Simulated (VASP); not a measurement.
# Cr (P6_3/mmc) in VASP: a series of runs, part 2 of 2

VASP 6.6.1.

## 4. Single point, revPBE, collinear spin, ferromagnetic start (11.12 Å³/atom)

This run uses another cell than the first one, of 11.12 Å³/atom.

Input file INCAR:

```
ALGO = Normal ; EDIFF = 1E-6
ENCUT = 500 ; GGA = RE
GGA_COMPAT = False ; ISIF = 2
ISMEAR = -1 ; ISPIN = 2
LASPH = True ; LCHARG = False
LMAXMIX = 4 ; LORBIT = 11
LREAL = False ; LWAVE = False
MAGMOM = 1.5 1.5 1.5 1.5 ; NBANDS = 36
NELM = 200 ; PREC = Accurate
SIGMA = 0.05
```

Input file KPOINTS:

```
k-points
0
Gamma
  16 16 4
```

Input file POSCAR:

```
Cr
1.0
    2.4407543061      0.0000000000      0.0000000000
   -1.2203771530      2.1137552334      0.0000000000
    0.0000000000      0.0000000000      8.6188848027
Cr
4
Direct
    1.0000000000      1.0000000000      1.0000000000
    1.0000000000      1.0000000000      0.5000000000
    0.3333333333      0.6666666667      0.2500000000
    0.6666666667      0.3333333333      0.7500000000
```

Potentials or basis: VASP PAW PBE potentials, release 64 (Cr_pv).

Command:

```bash
cat potpaw_PBE.64/Cr_pv/POTCAR > POTCAR
mpirun -np 1 vasp_std > vasp.out
```

OUTCAR:

```text
EDIFF = 1E-6
   ENCUT = 500
   GGA = RE
   ISIF = 2
   ISMEAR = -1
   ISPIN = 2
   LASPH = True
   LORBIT = 11
   LREAL = False
   NELM = 200
   PREC = Accurate

 ion  position               nearest neighbor table
   1  0.000  0.000  0.000-   3 2.57   4 2.57   3 2.57   4 2.57   4 2.57   3 2.57
   2  0.000  0.000  0.500-   3 2.57   4 2.57   3 2.57   4 2.57   4 2.57   3 2.57
   3  0.333  0.667  0.250-   1 2.57   2 2.57   1 2.57   2 2.57   1 2.57   2 2.57
   4  0.667  0.333  0.750-   1 2.57   2 2.57   1 2.57   2 2.57   1 2.57   2 2.57

  LATTYP: Found a hexagonal cell.
 ALAT       =     2.4407543061
 C/A-ratio  =     3.5312381837

  Lattice vectors:

 A1 = (   2.4407543061,   0.0000000000,   0.0000000000)
 A2 = (  -1.2203771530,   2.1137552334,   0.0000000000)
 A3 = (   0.0000000000,   0.0000000000,   8.6188848027)

Analysis of symmetry for initial positions (statically):
=====================================================================
 Subroutine PRICEL returns:
 Original cell was already a primitive cell.

 Routine SETGRP: Setting up the symmetry group for a
 hexagonal supercell.

 Subroutine GETGRP returns: Found 24 space group operations
 (whereof 12 operations were pure point group operations)
 out of a pool of 24 trial point group operations.

The static configuration has the point symmetry D_3d.
 The point group associated with its full space group is D_6h.

Analysis of symmetry for dynamics (positions and initial velocities):
=====================================================================
 Subroutine PRICEL returns:
 Original cell was already a primitive cell.

 Routine SETGRP: Setting up the symmetry group for a
 hexagonal supercell.

 Subroutine GETGRP returns: Found 24 space group operations
 (whereof 12 operations were pure point group operations)
 out of a pool of 24 trial point group operations.

The dynamic configuration has the point symmetry D_3d.
[... 167 lines left out ...]
  energy without entropy =      -34.58759553  energy(sigma->0) =      -34.61192004

 E-fermi :  11.4328     XC(G=0): -13.7926

 val. band max:       11.4286325945   @ k =   0.3125   0.2500   0.0000
 cond. band min:      11.4409024376   @ k =   0.3750   0.1250   0.0000
 fundamental gap:      0.0122698431
 Fermi energy:        11.4328268207

 spin component 1

 k-point     1 :       0.0000    0.0000    0.0000
  band No.  band energies     occupation
      1     -31.9487      1.00000
      2     -31.5307      1.00000
      3     -31.5224      1.00000
      4     -31.0871      1.00000
      5     -30.9584      1.00000
      6     -30.9584      1.00000
[... 925 lines left out ...]
     35      15.8181      0.00000
     36      18.9716      0.00000

 [... further k-points ...]

 spin component 2

 k-point     1 :       0.0000    0.0000    0.0000
  band No.  band energies     occupation
      1     -31.9488      1.00000
      2     -31.5307      1.00000
      3     -31.5224      1.00000
      4     -31.0871      1.00000
      5     -30.9584      1.00000
      6     -30.9584      1.00000
[... 925 lines left out ...]
     35      15.8181      0.00000
     36      18.9714      0.00000

 [... further k-points ...]

------------------------ aborting loop because EDIFF is reached ----------------------------------------

  FORCE on cell =-STRESS in cart. coord.  units (eV):
  Direction    XX          YY          ZZ          XY          YZ          ZX
  --------------------------------------------------------------------------------------
  -------------------------------------------------------------------------------------
  Total        6.3345239      6.3345239      5.5647819      0.0000000      0.0000000      0.0000000
  in kB      228.2415588    228.2415588    200.5067005      0.0000000      0.0000000      0.0000000
  external PRESSURE =     218.9966060 kB  Pullay stress =       0.0000000 kB

 VOLUME and BASIS-vectors are now :
 -----------------------------------------------------------------------------
  energy-cutoff  :      500.00
  volume of cell :       44.47
      direct lattice vectors                 reciprocal lattice vectors
     2.440754306  0.000000000  0.000000000     0.409709407  0.236545837  0.000000000
    -1.220377153  2.113755233  0.000000000     0.000000000  0.473091673  0.000000000
     0.000000000  0.000000000  8.618884803     0.000000000  0.000000000  0.116024291

 POSITION                                       TOTAL-FORCE (eV/Angst)
 -----------------------------------------------------------------------------------
      0.00000      0.00000      0.00000        -0.000000      0.000000      0.000000
      0.00000      0.00000      4.30944        -0.000000      0.000000      0.000000
     -0.00000      1.40917      2.15472         0.000000      0.000000      0.000000
      1.22038      0.70459      6.46416        -0.000000     -0.000000     -0.000000
 -----------------------------------------------------------------------------------
    total drift:                                0.000000     -0.000000      0.000000

  FREE ENERGIE OF THE ION-ELECTRON SYSTEM (eV)
  ---------------------------------------------------
  free  energy   TOTEN  =       -34.6362445438 eV

  energy  without entropy=      -34.5875955331  energy(sigma->0) =      -34.61192004

 total charge

# of ion       s       p       d       tot
------------------------------------------
    1        0.478   6.412   4.290  11.180
    2        0.478   6.412   4.290  11.180
    3        0.479   6.414   4.283  11.176
    4        0.479   6.414   4.283  11.176
--------------------------------------------------
tot          1.915  25.651  17.147  44.714

 magnetization (x)

# of ion       s       p       d       tot
------------------------------------------
    1       -0.000   0.000   0.000  -0.000
    2       -0.000   0.000   0.000  -0.000
    3       -0.000   0.000  -0.000  -0.000
    4       -0.000   0.000  -0.000  -0.000
--------------------------------------------------
tot         -0.000   0.000  -0.000  -0.000
```

Run time: 2.4 min. Hardware: 1 thread of Intel Xeon 6975P-C (Granite Rapids), shared host; peak memory 0.29 GiB.

Results:

| Item | Value |
| --- | --- |
| Free energy | -34.6362 eV |
| Pressure | 21.9 GPa |
| Band gap on the k mesh | zero (filled and empty bands overlap) |
| Net moment | 0.00 μB per cell |
| Valence electrons inside the program's atomic spheres | Cr 11.18 |

Stress tensor (GPa, compression positive):
```
22.82  0.00  0.00
 0.00 22.82  0.00
 0.00  0.00 20.05
```

Caveat: the cell stands under pressure; the PAW data sets were made with another functional, which shifts forces and pressure a little.

## 5. Single point, revPBE (11.61 Å³/atom)

This run uses another cell than the first one, of 11.61 Å³/atom.

Input file INCAR:

```
SYSTEM = Cr
  PREC = Accurate
  ENCUT = 520
  EDIFF = 1E-6
  ISMEAR = -1
  SIGMA = 0.1
  LREAL = .False.
  LASPH = .True.
  NELM = 100
  ALGO = Normal
  ISIF = 2
  LWAVE = .False.
  LCHARG = .True.
  GGA = RE
  LELF = .True.
  LVHAR = .True.
  NBANDS = 32
```

Input file KPOINTS:

```
regular mesh
0
Gamma
  16 16 4
  0 0 0
```

Input file POSCAR:

```
Cr
1.0
    2.4806629951      0.0000000000      0.0000000000
   -1.2403314976      2.1483171720      0.0000000000
    0.0000000000      0.0000000000      8.7160543193
Cr
4
Direct
    0.0000000000      0.0000000000      0.0000000000
    1.0000000000      1.0000000000      0.5000000000
    0.3333333333      0.6666666667      0.2500000000
    0.6666666667      0.3333333333      0.7500000000
```

Command:

```bash
cat potpaw_PBE.64/Cr_pv/POTCAR > POTCAR
mpirun -np 1 vasp_std > vasp.out
```

Wall time 83 s (1 thread of AMD EPYC 9R45 (Zen 5), shared host); peak memory 0.19 GiB.

The run converged. Its results:

```yaml
Free_energy: -34.9092 eV
Pressure: 9.6 GPa
Band_gap_on_the_k_mesh: zero (bands 24 and 25 overlap by 1.27 eV)
```

Stress tensor (GPa, compression positive):
```
9.90 0.00 0.00
0.00 9.90 0.00
0.00 0.00 9.05
```

Levels at points of the mesh, in eV from the Fermi level:
```
           k point  band 20  band 21  band 22  band 23  band 24  band 25  band 26  band 27  band 28  band 29
(0.00, 0.00, 0.00)    -0.47    -0.47    -0.38    -0.38    -0.20    -0.20    -0.09    -0.09    -0.05     1.17
(0.50, 0.00, 0.00)    -1.49    -0.75    -0.29    -0.24     0.94     0.94     1.80     2.39     2.41     2.67
(0.00, 0.00, 0.50)    -0.99    -0.39    -0.39    -0.39    -0.39    -0.19    -0.19    -0.19    -0.19     1.35
(0.50, 0.00, 0.50)    -1.61     0.08     0.08     0.13     0.13     0.68     0.68     1.94     1.94     2.86
```

Caveat: the cell stands under pressure; the PAW data sets were made with another functional, which shifts forces and pressure a little; the run has no spin polarisation. Spin polarisation is off, so any magnetic state and its effect on volume and gap are missing.

## 6. Single point, revPBE, collinear spin, ferromagnetic start (11.60 Å³/atom)

This run uses another cell than the first one, of 11.60 Å³/atom.

Input file INCAR:

```
SYSTEM = Cr
ALGO = Normal ; EDIFF = 1E-6
ENCUT = 500 ; GGA = RE
GGA_COMPAT = .False. ; ISIF = 2
ISMEAR = -1 ; ISPIN = 2
LASPH = .True. ; LCHARG = .False.
LMAXMIX = 4 ; LORBIT = 11
LREAL = .False. ; LWAVE = .False.
MAGMOM = 1.5 1.5 1.5 1.5 ; NBANDS = 36
NELM = 200 ; PREC = Accurate
SIGMA = 0.05
```

Input file KPOINTS:

```
k-points
0
Gamma
  16 16 4
  0 0 0
```

Input file POSCAR:

```
Cr
1.0
    2.4756269362      0.0000000000      0.0000000000
   -1.2378134681      2.1439558170      0.0000000000
    0.0000000000      0.0000000000      8.7420283658
Cr
4
Direct
    1.0000000000      1.0000000000      1.0000000000
    1.0000000000      1.0000000000      0.5000000000
    0.3333333333      0.6666666667      0.2500000000
    0.6666666667      0.3333333333      0.7500000000
```

Potentials or basis: VASP PAW PBE potentials, release 64 (Cr_pv).

Command:

```bash
cat potpaw_PBE.64/Cr_pv/POTCAR > POTCAR
mpirun -np 1 vasp_std > vasp.out
```

Wall time 8.5 min (1 thread of Intel Xeon 8259CL, shared host); peak memory 0.27 GiB.

The run converged. Its results:

- Free energy: -34.8263 eV
- Pressure: 9.5 GPa
- Band gap on the k mesh: zero (filled and empty bands overlap)
- Net moment: 0.00 μB per cell
- Valence electrons inside the program's atomic spheres: Cr 11.08

Stress tensor (GPa, compression positive):
```
10.00  0.00  0.00
 0.00 10.00  0.00
 0.00  0.00  8.58
```

Levels at points of the mesh, in eV from the Fermi level:
Spin up:
```tsv
k point	band 20	band 21	band 22	band 23	band 24	band 25	band 26	band 27	band 28	band 29
(0.00, 0.00, 0.00)	-0.46	-0.46	-0.37	-0.37	-0.20	-0.20	-0.10	-0.09	-0.09	1.19
(0.50, 0.00, 0.00)	-1.52	-0.74	-0.31	-0.22	0.95	0.95	1.82	2.37	2.40	2.66
(0.00, 0.00, 0.50)	-1.03	-0.39	-0.39	-0.39	-0.39	-0.19	-0.19	-0.19	-0.19	1.37
(0.50, 0.00, 0.50)	-1.63	0.10	0.10	0.14	0.14	0.68	0.68	1.94	1.94	2.88
```
Spin down:
```csv
k point,band 20,band 21,band 22,band 23,band 24,band 25,band 26,band 27,band 28,band 29
"(0.00, 0.00, 0.00)",-0.46,-0.46,-0.37,-0.37,-0.20,-0.20,-0.10,-0.09,-0.09,1.19
"(0.50, 0.00, 0.00)",-1.52,-0.74,-0.31,-0.22,0.95,0.95,1.82,2.37,2.40,2.66
"(0.00, 0.00, 0.50)",-1.03,-0.39,-0.39,-0.39,-0.39,-0.19,-0.19,-0.19,-0.19,1.37
"(0.50, 0.00, 0.50)",-1.63,0.10,0.10,0.14,0.14,0.68,0.68,1.94,1.94,2.88
```

Caveat: the cell stands under pressure; the PAW data sets were made with another functional, which shifts forces and pressure a little.

## 7. Single point, revPBE, collinear spin, ferromagnetic start (12.08 Å³/atom)

Input file INCAR:

```
SYSTEM = Cr
PREC     = Accurate       ! precision mode
ENCUT    = 500            ! plane-wave cutoff, eV
EDIFF    = 1E-6           ! SCF threshold, eV
ISMEAR   = -1             ! smearing method
SIGMA    = 0.05           ! smearing width, eV
LREAL    = .FALSE.        ! projectors in reciprocal space
LASPH    = .TRUE.         ! aspherical terms in the spheres
NELM     = 200            ! most SCF steps
ALGO     = Normal         ! electronic algorithm
ISIF     = 2              ! what is computed and relaxed
LWAVE    = .FALSE.        ! write WAVECAR
LCHARG   = .FALSE.        ! write CHGCAR
ISPIN    = 2              ! spin polarisation
MAGMOM   = 1.5 1.5 1.5 1.5 ! initial moments
LORBIT   = 11             ! projections on sites
LMAXMIX  = 4              ! l up to which the mixer works
GGA      = RE             ! functional
NBANDS   = 36             ! bands
GGA_COMPAT= .FALSE.
```

Input file KPOINTS:

```
Automatic mesh
0
G
  16 16 4
  0 0 0
```

Input file POSCAR:

```
Cr
1.0
    2.5095438486      0.0000000000      0.0000000000
   -1.2547719243      2.1733287248      0.0000000000
    0.0000000000      0.0000000000      8.8617970620
Cr
4
Direct
    1.0000000000      1.0000000000      1.0000000000
    1.0000000000      1.0000000000      0.5000000000
    0.3333333333      0.6666666667      0.2500000000
    0.6666666667      0.3333333333      0.7500000000
```

Potentials or basis: VASP PAW PBE potentials, release 64 (Cr_pv).

Command:

```bash
cat potpaw_PBE.64/Cr_pv/POTCAR > POTCAR
mpirun -np 1 vasp_std > vasp.out
```

OUTCAR:

```text
SYSTEM = Cr
   PREC = Accurate
   ENCUT = 500
   EDIFF = 1E-6
   ISMEAR = -1
   LREAL = .FALSE.
   LASPH = .TRUE.
   NELM = 200
   ISIF = 2
   ISPIN = 2
   LORBIT = 11
   GGA = RE

 ion  position               nearest neighbor table
   1  0.000  0.000  0.000-   3 2.65   4 2.65   4 2.65   3 2.65   4 2.65   3 2.65
   2  0.000  0.000  0.500-   3 2.65   4 2.65   4 2.65   3 2.65   4 2.65   3 2.65
   3  0.333  0.667  0.250-   1 2.65   2 2.65   1 2.65   2 2.65   1 2.65   2 2.65
   4  0.667  0.333  0.750-   1 2.65   2 2.65   1 2.65   2 2.65   1 2.65   2 2.65

  LATTYP: Found a hexagonal cell.
 ALAT       =     2.5095438486
 C/A-ratio  =     3.5312381838

  Lattice vectors:

 A1 = (   2.5095438486,   0.0000000000,   0.0000000000)
 A2 = (  -1.2547719243,   2.1733287248,   0.0000000000)
 A3 = (   0.0000000000,   0.0000000000,   8.8617970620)
[... 2101 lines left out ...]
     0.000000000  0.000000000  8.861797062     0.000000000  0.000000000  0.112843929

 POSITION                                       TOTAL-FORCE (eV/Angst)
 -----------------------------------------------------------------------------------
      0.00000      0.00000      0.00000        -0.000000      0.000000      0.000000
      0.00000      0.00000      4.43090        -0.000000      0.000000      0.000000
     -0.00000      1.44889      2.21545        -0.000000      0.000000     -0.000000
      1.25477      0.72444      6.64635         0.000000      0.000000     -0.000000
 -----------------------------------------------------------------------------------
    total drift:                                0.000000     -0.000000      0.000000

  FREE ENERGIE OF THE ION-ELECTRON SYSTEM (eV)
  ---------------------------------------------------
  free  energy   TOTEN  =       -34.8814791528 eV

  energy  without entropy=      -34.8276398392  energy(sigma->0) =      -34.85455950

 total charge

# of ion       s       p       d       tot
------------------------------------------
    1        0.447   6.363   4.186  10.996
    2        0.447   6.363   4.186  10.996
    3        0.447   6.365   4.179  10.992
    4        0.447   6.365   4.179  10.992
--------------------------------------------------
tot          1.788  25.457  16.730  43.975

 magnetization (x)

# of ion       s       p       d       tot
------------------------------------------
    1       -0.000   0.000   0.000   0.000
    2       -0.000   0.000   0.000   0.000
    3       -0.000  -0.000  -0.000  -0.000
    4       -0.000  -0.000  -0.000  -0.000
--------------------------------------------------
tot         -0.000  -0.000  -0.001  -0.001
```

OSZICAR:

```text
N       E                     dE             d eps       ncg     rms          rms(c)
DAV:   1     0.595442224009E+03    0.59544E+03   -0.25928E+04 12976   0.162E+03
DAV:   2    -0.926347338599E+01   -0.60471E+03   -0.58129E+03 13060   0.501E+02
DAV:   3    -0.393284040851E+02   -0.30065E+02   -0.28291E+02 13808   0.130E+02
DAV:   4    -0.399714869849E+02   -0.64308E+00   -0.63932E+00 14072   0.183E+01
DAV:   5    -0.399939048668E+02   -0.22418E-01   -0.22409E-01 17240   0.303E+00    0.254E+01
DAV:   6    -0.343163964715E+02    0.56775E+01   -0.31045E+01 13056   0.452E+01    0.626E+00
DAV:   7    -0.348710395519E+02   -0.55464E+00   -0.13606E+00 13832   0.124E+01    0.674E+00
DAV:   8    -0.349616340957E+02   -0.90595E-01   -0.23558E+00 14528   0.138E+01    0.676E+00
DAV:   9    -0.347425490765E+02    0.21909E+00   -0.52884E-01 14904   0.718E+00    0.222E+00
DAV:  10    -0.348548655061E+02   -0.11232E+00   -0.62042E-02 14880   0.159E+00    0.828E-01
DAV:  11    -0.348712406716E+02   -0.16375E-01   -0.92029E-03 16844   0.756E-01    0.551E-01
DAV:  12    -0.348786603896E+02   -0.74197E-02   -0.18054E-03 15684   0.380E-01    0.298E-01
DAV:  13    -0.348812298780E+02   -0.25695E-02   -0.62827E-04 14248   0.222E-01    0.128E-01
DAV:  14    -0.348813851904E+02   -0.15531E-03   -0.18709E-04 14700   0.113E-01    0.665E-02
DAV:  15    -0.348814622299E+02   -0.77039E-04   -0.64977E-05 15244   0.866E-02    0.268E-02
DAV:  16    -0.348814740575E+02   -0.11828E-04   -0.17689E-05 14224   0.316E-02    0.116E-02
DAV:  17    -0.348814784064E+02   -0.43489E-05   -0.38884E-06 10856   0.174E-02    0.419E-03
DAV:  18    -0.348814791528E+02   -0.74639E-06   -0.12724E-06  7524   0.969E-03
   1 F= -.34881479E+02 E0= -.34854559E+02  d E =-.538393E-01  mag=    -0.0004
```

It took 9.9 min on 1 thread of Intel Xeon 8259CL, shared host; peak memory 0.28 GiB.

Results:

| Property | Result |
| --- | --- |
| Free energy | -34.8815 eV |
| Pressure | -0.5 GPa |
| Band gap on the k mesh | zero (filled and empty bands overlap) |
| Net moment | 0.00 μB per cell |
| Valence electrons inside the program's atomic spheres | Cr 11.00, 10.99 (each value once) |

Stress tensor (GPa, compression positive):
```
-0.41  0.00  0.00
 0.00 -0.41  0.00
 0.00  0.00 -0.73
```

Caveat: the PAW data sets were made with another functional, which shifts forces and pressure a little.
